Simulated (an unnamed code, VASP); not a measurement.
# SiF2 in VASP and in the unnamed code

```
Si F
1.0
    15.00000    0.00000    0.00000
     0.00000   15.50000    0.00000
     0.00000    0.00000   16.00000
Si F
1 2
Cartesian
  7.4915 7.7404 7.3151
  8.7550 7.7714 8.3267
  6.2535 7.7383 8.3582
```

Alike in both runs: functional PBE; k mesh 1 × 1 × 1; occupations gaussian, width 0.005 eV; no spin polarisation.

The unnamed code relaxed the structure, and its values are those at the end. VASP's run is a single point on that final structure, the one shown.

```csv
,VASP,unnamed code
version,VASP 6.6.1,unnamed code
potentials or method,"VASP PAW PBE potentials, release 64 (Si, F)","scalar-relativistic, plane waves, PAW"
plane-wave cutoff (eV),520,420
valence electrons in the cell,18,18
```

|  | VASP | unnamed code | unnamed code less VASP |
| --- | --- | --- | --- |
| gap on the k mesh at the Fermi level (eV) | 4.14 | 4.12 | -0.013 |
| rms of the force components (eV/Å) | 0.137 | 0.000 | -0.1370 |

One of these differences is far larger than is usual between the two programs; its cause wasn't traced.
